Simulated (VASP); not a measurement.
Here is a VASP 6.6.1 calculation.

File INCAR:

```
SYSTEM = MgCd2SO2
PREC     = Accurate       ! precision mode
ENCUT    = 520            ! plane-wave cutoff, eV
EDIFF    = 1E-6           ! SCF threshold, eV
ISMEAR   = 0              ! smearing method
SIGMA    = 0.1            ! smearing width, eV
LREAL    = .False.        ! projectors in reciprocal space
LASPH    = .True.         ! aspherical terms in the spheres
NELM     = 80             ! most SCF steps
ALGO     = Normal         ! electronic algorithm
ISIF     = 2              ! what is computed and relaxed
LWAVE    = .False.        ! write WAVECAR
LCHARG   = .False.        ! write CHGCAR
GGA      = PE             ! functional
NBANDS   = 31             ! bands
```

File KPOINTS:

```
regular mesh
0
Gamma
  6 6 4
  0 0 0
```

Contents of POSCAR:

```
MgCd2SO2
1.0
    3.5562874964      0.0000000000      0.0000000000
   -1.7781437482      3.0798353150      0.0000000000
    0.0000000000      0.0000000000      9.7804764713
Mg Cd S O
1 2 1 2
Direct
    0.0000000000      0.0000000000      0.0000000000
    0.3333333333      0.6666666667      0.6897903039
    0.6666666667      0.3333333333      0.3102096961
    0.0000000000      0.0000000000      0.5000000000
    0.0000000000      0.0000000000      0.8105901254
    0.0000000000      0.0000000000      0.1894098746
```

Potentials or basis: VASP PAW PBE potentials, release 64 (Mg, Cd, S, O).

Launch:

```console
$ cat potpaw_PBE.64/Mg/POTCAR potpaw_PBE.64/Cd/POTCAR potpaw_PBE.64/S/POTCAR potpaw_PBE.64/O/POTCAR > POTCAR
$ mpirun -np 1 vasp_std > vasp.out
```

Predict the band gap on the k mesh.

zero (bands 22 and 23 overlap by 0.21 eV).

What does it give for the pressure?

0.3 GPa.

Forces on the atoms (eV/Å):
```
Mg   0.000  0.000  0.000
Cd   0.000  0.000 -0.023
Cd   0.000  0.000  0.023
S    0.000  0.000  0.000
O    0.000  0.000  0.044
O    0.000  0.000 -0.044
```

Caveat: semilocal functionals underestimate gaps, and a narrow one can read as zero.

Run time: the PBE single point behind this (6 atoms in its input) took 3.9 min (wall time) on one MPI rank of Intel Xeon 8259CL. The host was shared with other jobs, which can slow a run.
